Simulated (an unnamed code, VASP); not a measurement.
**Y in VASP and in the unnamed code**

Contents of INCAR:

```
SYSTEM = Y
PREC = Accurate
ENCUT = 520
EDIFF = 1E-6
ISMEAR = 0
SIGMA = 0.1
LREAL = .FALSE.
LASPH = .TRUE.
NELM = 60
ALGO = Fast
ISIF = 2
LWAVE = .FALSE.
LCHARG = .FALSE.
GGA = PS
NBANDS = 12
```

Contents of KPOINTS:

```
Automatic mesh
0
G
  18 18 18
  0 0 0
```

POSCAR

```
Y
1.0
    1.7894432978      1.0331355697      2.9223200133
   -1.7894432978      1.0331355697      2.9223200133
    0.0000000000     -2.0662711394      2.9223200133
Y
1
Direct
    0.5000000000      0.5000000000      0.5000000000
```

Input for the unnamed code:

```yaml
crystal:
  lattice:
    - [1.7894432978, 1.0331355697, 2.9223200133]
    - [-1.7894432978, 1.0331355697, 2.9223200133]
    - [0.0, -2.0662711394, 2.9223200133]
  atoms:
    - { symbol: "Y", position: [0.5, 0.5, 0.5] }
basis:
  ecutwfc: 420
kpoints:
  mp_grid: { grid: [18, 18, 18] }
  band_path:
    path:
      - [[0.0, 0.0, 0.0], [0.5, 0.50001954, 1.954e-05], [0.62500489, 0.62502932, 0.25002443]]
      - [[0.75001466, 0.37504398, 0.37502932], [0.0, 0.0, 0.0], [0.50000977, 0.50002932, 0.50001954], [0.75000977, 0.50003909, 0.25002932], [0.5, 0.50001954, 1.954e-05]]
    npoints: 14
hamiltonian:
  xc: pbesol
scf:
  occupations: { method: gaussian, width: 0.1 }
  n_extra_bands: 6
output:
  forces: true
  stress: true
  eigenvalues: true
  populations: true
  dos: { projected: true, de: 0.02, nscf_kmesh: { grid: [22, 22, 22] } }
  bader: true
```

Alike in both runs: task single point; functional PBEsol; k mesh 18 × 18 × 18; occupations gaussian, width 0.1 eV; no spin polarisation.

|  | VASP | unnamed code |
| --- | --- | --- |
| version | VASP 6.6.1 | unnamed code |
| potentials or method | VASP PAW PBE potentials, release 64 (Y_sv) | scalar-relativistic, plane waves, PAW |
| plane-wave cutoff (eV) | 520 | 420 |
| valence electrons in the cell | 11 | 11 |

```csv
,VASP,unnamed code,unnamed code less VASP
gap on the k mesh at the Fermi level (eV),none,none,-
pressure (GPa),-2.1,-2.0,+0.11
```

VASP's potentials were made for PBE, not for PBEsol. A gap of «none» marks a metal or a gap that the smearing closes.

Time and hardware:

|  | VASP | unnamed code |
| --- | --- | --- |
| wall time | not given | 26 s |
| run on | 1 core | 1 thread |
| processor | Intel Xeon Platinum 8488C (Sapphire Rapids) | Intel Xeon at 2.7 GHz |
| launch command | `mpirun -np 1 vasp_std > vasp.out` | `dft run input.yaml --threads 1 --pin off --max-ram 2560MiB --backend cpu --events-out ev --progress --plain --runs-dir out` |

Each time is that of a single run on a host shared with other jobs, which can slow it. A time includes anything else that the run computed. The unnamed code was a development build.
